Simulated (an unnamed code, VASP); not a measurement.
**Ge2H in VASP and in the unnamed code**

```xyz
3
Lattice="4.0227 0.0000 0.0000 -2.0113 3.4838 0.0000 0.0000 0.0000 17.6843" Properties=species:S:1:pos:R:3 pbc="T T T"
Ge    0.0000    2.3225    4.6843
Ge    2.0113    1.1613    4.0000
H     1.3409    1.5483    5.3743
```

Alike in both runs: task single point; functional PBE; dispersion D3(BJ); k mesh 9 × 9 × 1; occupations gaussian, width 0.1 eV; collinear spin.

|  | VASP | unnamed code |
| --- | --- | --- |
| version | VASP 6.6.1 | unnamed code |
| potentials or method | VASP PAW PBE potentials, release 64 (Ge_d, H) | scalar-relativistic, plane waves, PAW |
| plane-wave cutoff (eV) | 520 | 420 |
| valence electrons in the cell | 29 | 29 |

|  | VASP | unnamed code | unnamed code less VASP |
| --- | --- | --- | --- |
| gap on the k mesh at the Fermi level (eV) | none | none | - |
| rms of the force components (eV/Å) | 1.249 | 1.260 | +0.0102 |
| net moment per atom (μB) | 0.00 | 0.00 | 0.000 |

Atom by atom the forces differ by 0.011 eV/Å (rms over components). A gap of «none» marks a metal or a gap that the smearing closes. The unnamed code's warnings: seeded moment not kept.

Cost of the runs:

|  | VASP | unnamed code |
| --- | --- | --- |
| wall time | not given | 41 s |
| run on | 1 core | 1 thread |
| processor | Intel Xeon 6975P-C (Granite Rapids) | Arm Neoverse V2 |
| launch command | `mpirun -np 1 vasp_std > vasp.out` | `dft run input.yaml --threads 1 --pin off --max-ram 3072MiB --backend cpu --events-out ev --progress --plain --runs-dir out` |

Each time is that of a single run on a host shared with other jobs, which can slow it. A time includes anything else that the run computed. The unnamed code was a development build. These times show the scale of the cost.
